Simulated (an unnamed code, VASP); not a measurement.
LiCl in VASP and in the unnamed code

```
Li Cl
1.0
     2.08207    1.20208    6.80000
    -2.08207    1.20208    6.80000
     0.00000   -2.40416    6.80000
Li Cl
2 2
Direct
  0.87500 0.87500 0.87500
  0.12500 0.12500 0.12500
  0.25000 0.25000 0.25000
  0.75000 0.75000 0.75000
```

Change from the starting cell: ordered vacancies on the cation sites of antifluorite (R-3m, No. 166).

Alike in both runs: task relaxation of cell and atoms; functional PBE; k mesh 6 × 6 × 6; occupations gaussian, width 0.1 eV; no spin polarisation.

|  | VASP | unnamed code |
| --- | --- | --- |
| version | VASP 6.6.1 | unnamed code |
| potentials or method | VASP PAW PBE potentials, release 64 (Li_sv, Cl) | scalar-relativistic, plane waves, PAW |
| plane-wave cutoff (eV) | 600 | 420 |
| valence electrons in the cell | 20 | 20 |

```csv
,VASP,unnamed code,unnamed code less VASP
"gap on the k mesh at the Fermi level, each at its own relaxed structure (eV)",5.70,5.74,+0.045
relaxed volume (Å³/atom),23.03,23.99,+0.959
relaxed length of the cell vector where the two differ most in proportion (Å),6.929,7.148,+0.2188
```

Noted on VASP's run: the cutoff is under 1.25 times that of the potentials, so the pressure is a little rough.

Run times:

- unnamed code: 12 s of wall time on 1 thread of an AMD EPYC 7R43 (Zen 3), started by `dft run input.yaml --threads 1 --pin off --max-ram 2048MiB --backend cpu --events-out ev --progress --plain --runs-dir out`.

Each run was timed once on a shared host, so it is rough. The unnamed code's time covers its whole relaxation, of 5 steps. The unnamed code was a development build.
